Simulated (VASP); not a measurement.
# BaTe (F-43m) in VASP: notebook

The runs below take BaTe through single point, with PBE0, r2SCANh, HF.

Program: VASP 6.6.1. These are calculated values, not measurements. Logs are shortened: lines on timing, memory, paths and dates and some standing lists are left out, and cuts for length are marked.

### Step 1. The cell of the first run

The structure is cubic, space group F-43m (No. 216). Conventional cell: a = 7.828 Å, b = 7.828 Å, c = 7.828 Å, α = 90.00°, β = 90.00°, γ = 90.00°. Within 4.5 Å of Ba (site symmetry -43m) lie 4 Te at 3.39 Å. Within 4.5 Å of Te (site symmetry -43m) lie 4 Ba at 3.39 Å.

### Step 2. Single point, PBE0

POSCAR reads:

```
BaTe
1.0
    0.0000000000      3.9141586740      3.9141586740
    3.9141586740      0.0000000000      3.9141586740
    3.9141586740      3.9141586740      0.0000000000
Ba Te
1 1
Direct
    0.0000000000      0.0000000000      0.0000000000
    0.2500000000      0.2500000000      0.2500000000
```

INCAR.step1 reads:

```
ALGO = Normal ; EDIFF = 1E-5
ENCUT = 520 ; GGA = PE
ISIF = 2 ; ISMEAR = 0
LASPH = T ; LCHARG = F
LREAL = F ; LWAVE = T
NBANDS = 15 ; NELM = 100
PREC = Accurate ; SIGMA = 0.01
```

INCAR.step2 reads:

```
AEXX = 0.25 ; ALGO = Normal
EDIFF = 1E-7 ; ENCUT = 520
GGA = PE ; ISIF = 2
ISMEAR = 0 ; ISTART = 1
LASPH = T ; LCHARG = F
LHFCALC = T ; LREAL = F
LWAVE = F ; NBANDS = 15
NELM = 100 ; PREC = Accurate
PRECFOCK = Normal ; SIGMA = 0.01
```

KPOINTS reads:

```
k-points
0
Gamma
  4 4 4
```

Potentials or basis: VASP PAW PBE potentials, release 64 (Ba_sv, Te).

Started as:

```console
cat potpaw_PBE.64/Ba_sv/POTCAR potpaw_PBE.64/Te/POTCAR > POTCAR
cp INCAR.step1 INCAR
mpirun -np 1 vasp_std > vasp.out
cp INCAR.step2 INCAR
mpirun -np 1 vasp_std > vasp.out
```

OUTCAR:

```text
AEXX = 0.25
   EDIFF = 1E-7
   ENCUT = 520
   GGA = PE
   ISIF = 2
   ISMEAR = 0
   ISTART = 1
   LASPH = T
   LHFCALC = T
   LREAL = F
   NELM = 100
   PREC = Accurate
   PRECFOCK = Normal

 ion  position               nearest neighbor table
   1  0.000  0.000  0.000-   2 3.39   2 3.39   2 3.39   2 3.39
   2  0.250  0.250  0.250-   1 3.39   1 3.39   1 3.39   1 3.39

  LATTYP: Found a face centered cubic cell.
 ALAT       =     7.8283173480

  Lattice vectors:

 A1 = (   0.0000000000,   3.9141586740,   3.9141586740)
 A2 = (   3.9141586740,   0.0000000000,   3.9141586740)
 A3 = (   3.9141586740,   3.9141586740,   0.0000000000)

Analysis of symmetry for initial positions (statically):
=====================================================================
 Subroutine PRICEL returns:
 Original cell was already a primitive cell.

 Routine SETGRP: Setting up the symmetry group for a
 face centered cubic supercell.

 Subroutine GETGRP returns: Found 24 space group operations
 (whereof 24 operations were pure point group operations)
 out of a pool of 48 trial point group operations.

The static configuration has the point symmetry T_d .

Analysis of symmetry for dynamics (positions and initial velocities):
=====================================================================
 Subroutine PRICEL returns:
 Original cell was already a primitive cell.

 Routine SETGRP: Setting up the symmetry group for a
 face centered cubic supercell.

 Subroutine GETGRP returns: Found 24 space group operations
 (whereof 24 operations were pure point group operations)
 out of a pool of 48 trial point group operations.

The dynamic configuration has the point symmetry T_d .

 Subroutine INISYM returns: Found 24 space group operations
 (whereof 24 operations are pure point group operations),
 and found     1 'primitive' translations

----------------------------------------------------------------------------------------

                                     Primitive cell

  volume of cell :     119.9348

  direct lattice vectors                    reciprocal lattice vectors
     0.000000000  3.914158674  3.914158674    -0.127741372  0.127741372  0.127741372
     3.914158674  0.000000000  3.914158674     0.127741372 -0.127741372  0.127741372
     3.914158674  3.914158674  0.000000000     0.127741372  0.127741372 -0.127741372

  length of vectors
     5.535456282  5.535456282  5.535456282     0.221254547  0.221254547  0.221254547

  position of ions in fractional coordinates (direct lattice)
     0.000000000  0.000000000  0.000000000
     0.250000000  0.250000000  0.250000000

  ion indices of the primitive-cell ions
   primitive index   ion index
                 1           1
                 2           2

----------------------------------------------------------------------------------------

 KPOINTS: k-points

Automatic generation of k-mesh.
 Grid dimensions read from file:
 generate k-points for:    4    4    4

 Generating k-lattice:

  Cartesian coordinates                     Fractional coordinates (reciprocal lattice)
    -0.031935343  0.031935343  0.031935343     0.250000000  0.000000000  0.000000000
     0.031935343 -0.031935343  0.031935343     0.000000000  0.250000000  0.000000000
     0.031935343  0.031935343 -0.031935343     0.000000000  0.000000000  0.250000000

  Length of vectors
     0.055313637  0.055313637  0.055313637

  Shift w.r.t. Gamma in fractional coordinates (k-lattice)
     0.000000000  0.000000000  0.000000000

 Subroutine IBZKPT returns following result:
 ===========================================

 Found      8 irreducible k-points:

 Following reciprocal coordinates:
            Coordinates               Weight
  0.000000  0.000000  0.000000      1.000000
  0.250000  0.000000  0.000000      8.000000
  0.500000  0.000000  0.000000      4.000000
  0.250000  0.250000  0.000000      6.000000
  0.500000  0.250000  0.000000     24.000000
 -0.250000  0.250000  0.000000     12.000000
  0.500000  0.500000  0.000000      3.000000
 -0.250000  0.500000  0.250000      6.000000
   k-points           NKPTS =      8   k-points in BZ     NKDIM =     64   number of bands    NBANDS=     15
   number of dos      NEDOS =    301   number of ions     NIONS =      2
   total plane-waves  NPLWV =  74088
   dimension x,y,z NGX =    42 NGY =   42 NGZ =   42
   dimension x,y,z NGXF=    84 NGYF=   84 NGZF=   84
   ions per type =               1   1
   NGX,Y,Z   is equivalent  to a cutoff of  12.61, 12.61, 12.61 a.u.
   NGXF,Y,Z  is equivalent  to a cutoff of  25.23, 25.23, 25.23 a.u.
 SYSTEM =  unknown system
   PREC   = accura    normal or accurate (medium, high low for compatibility)
   ISTART =      1    job   : 0-new  1-cont  2-samecut
   ICHARG =      0    charge: 1-file 2-atom 10-const
   ISPIN  =      1    spin polarized calculation?
   LNONCOLLINEAR =      F non collinear calculations
   LSORBIT =      F    spin-orbit coupling
   LASPH  =      T    aspherical Exc in radial PAW
   ENCUT  =  520.0 eV  38.22 Ry    6.18 a.u.  10.29 10.29 10.29*2*pi/ulx,y,z
   NELM   =    100;   NELMIN=  2; NELMDL=  0     # of ELM steps
   EDIFF  = 0.1E-06   stopping-criterion for ELM
   LREAL  =      F    real-space projection
   EDIFFG = 0.1E-05   stopping-criterion for IOM
   NSW    =      0    number of steps for IOM
   IBRION =     -1    ionic relax: 0-MD 1-quasi-New 2-CG
   NFREE  =      0    steps in history (QN), initial steepest desc. (CG)
   ISIF   =      2    stress and relaxation
   ISYM   =      3    0-nonsym 1-usesym 2-fastsym
   POTIM  = 0.5000    time-step for ionic-motion
   TEBEG  =    0.0;   TEEND  =   0.0 temperature during run
   PSTRESS=    0.0 pullay stress
   NELECT =      16.0000    total number of electrons
   NUPDOWN=      -1.0000    fix difference up-down
   EMIN   =  10.00;   EMAX   =-10.00  energy-range for DOS
   EFERMI =   0.00;   METHOD = LEGACY
   ISMEAR =     0;   SIGMA  =   0.01  broadening in eV -4-tet -1-fermi 0-gaus
   EFERMI_NEDOS =   21; number of points for ismear=-14 and -15
   IALGO  =     38    algorithm
   IMIX   =      1    mixing-type and parameters
     AMIX     =   0.40;   BMIX     =  1.00
     AMIX_MAG =   1.60;   BMIX_MAG =  1.00
  volume/ion in A,a.u.               =      59.97       404.68
  Fermi-wavevector in a.u.,A,eV,Ry     =   0.836501  1.580757  9.520455  0.699734
  Thomas-Fermi vector in A             =   1.950236
   LORBIT       =      0    0 simple, 1 ext, 2 COOP (PROOUT), +10 PAW based schemes
   GGA     = PE    functional components
   LHFCALC =     T    Hartree Fock is set to
   PRECFOCK=normal    Normal, Fast or Accurate (Low or Medium for compatibility)
   ENCUT4O =  -1.0   cutoff for four orbital integrals eV
   NKREDX  =     1    reduce k-point grid by
   NKREDY  =     1    reduce k-point grid by
   NKREDZ  =     1    reduce k-point grid by
   AEXX    =    0.2500 exact exchange contribution
   HFSCREEN=    0.0000 screening length (either q_TF or 0.3 A-1)
   HFSCREENC=   0.0000 screening length for correlation (either q_TF or 0.3 A-1)
   ENCUTFOCK=  -1.0 apply spherical cutoff to Coloumb kernel
   IVDW    =     0    specifies the selected vdW correction
   LEPSILON=     F    determine dielectric tensor
   LRPA    =     F    only Hartree local field effects (RPA)
 non-spin polarized calculation
 Gauss-broadening in eV      SIGMA  =   0.01
  energy-cutoff  :      520.00
  volume of cell :      119.93
 maximum number of plane-waves:      3250
 NGX is ok and might be reduce to    42

 number of electron      16.0000000 magnetization

 Free energy of the ion-electron system (eV)
  ---------------------------------------------------
  ext. energy  EPLUGINS =         0.00000000
  ---------------------------------------------------
  free energy    TOTEN  =        -9.78100571 eV

  energy without entropy =       -9.78100571  energy(sigma->0) =       -9.78100571

 E-fermi :  -0.8497     XC(G=0):  -5.2978

 val. band max:       -0.9037013369   @ k =  -0.2500   0.5000   0.2500
 cond. band min:       3.0719104204   @ k =   0.0000   0.0000   0.0000
 fundamental gap:      3.9756117573
 Fermi energy:        -0.8496649318

 k-point     1 :       0.0000    0.0000    0.0000
  band No.  band energies     occupation
      1     -29.6987      2.00000
      2     -13.8231      2.00000
      3     -13.8231      2.00000
      4     -13.8231      2.00000
      5     -10.4340      2.00000
      6      -1.3463      2.00000
      7      -1.3463      2.00000
      8      -1.3463      2.00000
      9       3.0719      0.00000
     10       4.9420      0.00000
     11       4.9420      0.00000
     12       6.8990      0.00000
     13       6.8990      0.00000
     14       6.8990      0.00000
     15       8.7539      0.00000

 k-point     2 :       0.2500    0.0000    0.0000
  band No.  band energies     occupation
      1     -29.6967      2.00000
      2     -13.9323      2.00000
      3     -13.8325      2.00000
      4     -13.8325      2.00000
      5     -10.2672      2.00000
      6      -1.5768      2.00000
      7      -1.2449      2.00000
      8      -1.2449      2.00000
      9       4.1120      0.00000
     10       4.7630      0.00000
     11       4.7630      0.00000
     12       6.2744      0.00000
     13       6.9544      0.00000
     14       7.1054      0.00000
     15       7.1054      0.00000
[... 77 lines left out ...]
      3     -13.8679      2.00000
      4     -13.8679      2.00000
      5     -10.0065      2.00000
      6      -1.9366      2.00000
      7      -0.9056      2.00000
      8      -0.9056      2.00000
      9       3.5012      0.00000
     10       4.5978      0.00000
     11       5.8284      0.00000
     12       5.8284      0.00000
     13       5.9216      0.00000
     14       7.8302      0.00000
     15       8.3717      0.00000

 k-point     8 :      -0.2500    0.5000    0.2500
  band No.  band energies     occupation
      1     -29.6933      2.00000
      2     -14.0457      2.00000
      3     -13.8823      2.00000
      4     -13.8684      2.00000
      5     -10.0056      2.00000
      6      -1.5052      2.00000
      7      -1.4138      2.00000
      8      -0.9037      2.00000
      9       3.5142      0.00000
     10       4.4699      0.00000
     11       5.5992      0.00000
     12       5.9409      0.00000
     13       6.8597      0.00000
     14       7.8438      0.00000
     15       8.0261      0.00000

------------------------ aborting loop because EDIFF is reached ----------------------------------------

  FORCE on cell =-STRESS in cart. coord.  units (eV):
  Direction    XX          YY          ZZ          XY          YZ          ZX
  --------------------------------------------------------------------------------------
  -------------------------------------------------------------------------------------
  Total       -0.0020991     -0.0020991     -0.0020991      0.0000000      0.0000000      0.0000000
  in kB       -0.0280409     -0.0280409     -0.0280409      0.0000000      0.0000000      0.0000000
  external PRESSURE =      -0.0280409 kB  Pullay stress =       0.0000000 kB

 VOLUME and BASIS-vectors are now :
 -----------------------------------------------------------------------------
  energy-cutoff  :      520.00
  volume of cell :      119.93
      direct lattice vectors                 reciprocal lattice vectors
     0.000000000  3.914158674  3.914158674    -0.127741372  0.127741372  0.127741372
     3.914158674  0.000000000  3.914158674     0.127741372 -0.127741372  0.127741372
     3.914158674  3.914158674  0.000000000     0.127741372  0.127741372 -0.127741372

 POSITION                                       TOTAL-FORCE (eV/Angst)
 -----------------------------------------------------------------------------------
      0.00000      0.00000      0.00000        -0.000000     -0.000000     -0.000000
      1.95708      1.95708      1.95708         0.000000      0.000000      0.000000
 -----------------------------------------------------------------------------------
    total drift:                               -0.000000     -0.000000     -0.000000

  FREE ENERGIE OF THE ION-ELECTRON SYSTEM (eV)
  ---------------------------------------------------
  free  energy   TOTEN  =        -9.7810057080 eV

  energy  without entropy=       -9.7810057080  energy(sigma->0) =       -9.78100571
```

Run time: 26 min. Hardware: 1 thread of Intel Xeon Platinum 8375C at 2.90GHz (Ice Lake), shared host; peak memory 0.29 GiB.

What came out:

| Quantity | Value |
| --- | --- |
| Free energy | -9.7810 eV |
| Pressure | 0.0 GPa |
| Band gap on the k mesh | 3.98 eV (least direct gap 4.41 eV) |

Caveat: the structure was generated, so it needn't be the stable form of BaTe; the PAW data sets were made with another functional, which shifts forces and pressure a little; spin-orbit coupling is left out, which moves the levels of the heavy elements. A k mesh can miss the band edges.

### Step 3. Single point, r2SCANh

POSCAR is that of step 2.

INCAR.step1 reads:

```
SYSTEM = BaTe
PREC = Accurate
ENCUT = 520
EDIFF = 1E-5
ISMEAR = 0
SIGMA = 0.01
LREAL = .FALSE.
LASPH = .TRUE.
NELM = 100
ALGO = Normal
ISIF = 2
LWAVE = .TRUE.
LCHARG = .FALSE.
GGA = PE
NBANDS = 15
```

INCAR.step2 reads:

```
SYSTEM = BaTe
PREC = Accurate
ENCUT = 520
EDIFF = 1E-6
ISMEAR = 0
SIGMA = 0.01
LREAL = .FALSE.
LASPH = .TRUE.
NELM = 100
ALGO = Normal
ISIF = 2
LWAVE = .FALSE.
LCHARG = .FALSE.
METAGGA = R2SCAN
LHFCALC = .TRUE.
AEXX = 0.1
LMIXTAU = .TRUE.
PRECFOCK = Normal
ISTART = 1
NBANDS = 15
```

KPOINTS reads:

```
Automatic mesh
0
G
  4 4 4
  0 0 0
```

Potentials or basis: VASP PAW PBE potentials, release 64 (Ba_sv, Te).

Started as:

```console
cat potpaw_PBE.64/Ba_sv/POTCAR potpaw_PBE.64/Te/POTCAR > POTCAR
cp INCAR.step1 INCAR
mpirun -np 1 vasp_std > vasp.out
cp INCAR.step2 INCAR
mpirun -np 1 vasp_std > vasp.out
```

Run time: 21 min. Hardware: 1 thread of Intel Xeon Platinum 8375C at 2.90GHz (Ice Lake), shared host; peak memory 0.32 GiB.

It converged, with:

* Free energy: -51.3780 eV
* Pressure: 0.1 GPa
* Band gap on the k mesh: 3.42 eV (least direct gap 3.71 eV)

Levels at points of the mesh, in eV from the valence-band top:
| k point | band 4 | band 5 | band 6 | band 7 | band 8 | band 9 | band 10 | band 11 | band 12 | band 13 |
| --- | --- | --- | --- | --- | --- | --- | --- | --- | --- | --- |
| (0.00, 0.00, 0.00) | -12.73 | -9.29 | -0.43 | -0.43 | -0.43 | 3.42 | 5.21 | 5.21 | 7.16 | 7.16 |
| (0.50, 0.00, 0.00) | -12.75 | -8.99 | -0.72 | -0.24 | -0.24 | 4.93 | 5.40 | 5.40 | 5.49 | 6.30 |
| (0.50, 0.50, 0.00) | -12.77 | -8.88 | -0.99 | 0.00 | 0.00 | 3.71 | 4.93 | 6.10 | 6.10 | 6.19 |

Caveat: the structure was generated, so it needn't be the stable form of BaTe; the PAW data sets were made with another functional, which shifts forces and pressure a little; spin-orbit coupling is left out, which moves the levels of the heavy elements.

### Step 4. Single point, HF

POSCAR is that of step 3.

INCAR.step1 reads:

```
PREC = Accurate ; ENCUT = 520
EDIFF = 1E-5 ; ISMEAR = 0
SIGMA = 0.01 ; LREAL = False
LASPH = True ; NELM = 60
ALGO = Normal ; ISIF = 2
LWAVE = True ; LCHARG = False
GGA = PE ; NBANDS = 15
```

INCAR.step2 reads:

```
PREC = Accurate ; ENCUT = 520
EDIFF = 1E-7 ; ISMEAR = 0
SIGMA = 0.01 ; LREAL = False
LASPH = True ; NELM = 60
ALGO = Normal ; ISIF = 2
LWAVE = False ; LCHARG = False
GGA = PE ; LHFCALC = True
AEXX = 1.0 ; ALDAC = 0.0
AGGAC = 0.0 ; PRECFOCK = Normal
ISTART = 1 ; NBANDS = 15
```

KPOINTS reads:

```
Automatic mesh
0
Gamma
  4 4 4
```

Started as:

```console
cat potpaw_PBE.64/Ba_sv/POTCAR potpaw_PBE.64/Te/POTCAR > POTCAR
cp INCAR.step1 INCAR
mpirun -np 1 vasp_std > vasp.out
cp INCAR.step2 INCAR
mpirun -np 1 vasp_std > vasp.out
```

It took 30 min on 1 thread of Intel Xeon Platinum 8375C at 2.90GHz (Ice Lake), shared host; peak memory 0.29 GiB.

The run converged. Its results:

* Free energy: -15.3135 eV
* Pressure: 1.7 GPa
* Band gap on the k mesh: 8.24 eV (least direct gap 8.66 eV)

Levels at points of the mesh, in eV from the valence-band top:
```
           k point  band 5  band 6  band 7  band 8  band 9  band 10  band 11  band 12
(0.00, 0.00, 0.00)  -11.45   -0.42   -0.42   -0.42    8.24    11.32    11.32    13.07
(0.50, 0.00, 0.00)  -10.97   -0.86   -0.22   -0.22   10.50    10.57    11.31    11.31
(0.50, 0.50, 0.00)  -10.81   -1.15    0.00    0.00    9.00    10.57    12.33    12.33
```

Caveat: the structure was generated, so it needn't be the stable form of BaTe; the PAW data sets were made with another functional, which shifts forces and pressure a little; spin-orbit coupling is left out, which moves the levels of the heavy elements. A k mesh can miss the band edges.

### Step 5. The runs side by side

| level | share of exact exchange | gap on the mesh (eV) | pressure (GPa) |
| --- | --- | --- | --- |
| PBE0 | 0.25 | 3.98 | 0.0 |
| r2SCANh | 0.1 | 3.42 | 0.1 |
| HF | 1 | 8.24 | 1.7 |

Alike in all rows: task single point; potentials or basis VASP PAW PBE potentials, release 64 (Ba_sv, Te); no spin polarisation; cell as given; k mesh 4 × 4 × 4; cutoff (eV) 520; smearing gaussian 0.01 eV.

On the cell as given the gap runs from 3.42 eV (r2SCANh) to 8.24 eV (HF). The pressure there spans 0.0 GPa (PBE0) to 1.7 GPa (HF); a positive pressure means that this level wants a larger cell, a negative one a smaller.

Caveats: the structure was generated, so it needn't be the stable form of BaTe; the PAW data sets were made with another functional, which shifts forces and pressure a little; spin-orbit coupling is left out, which moves the levels of the heavy elements.

Absolute energies hang on the potentials; compare differences alone.
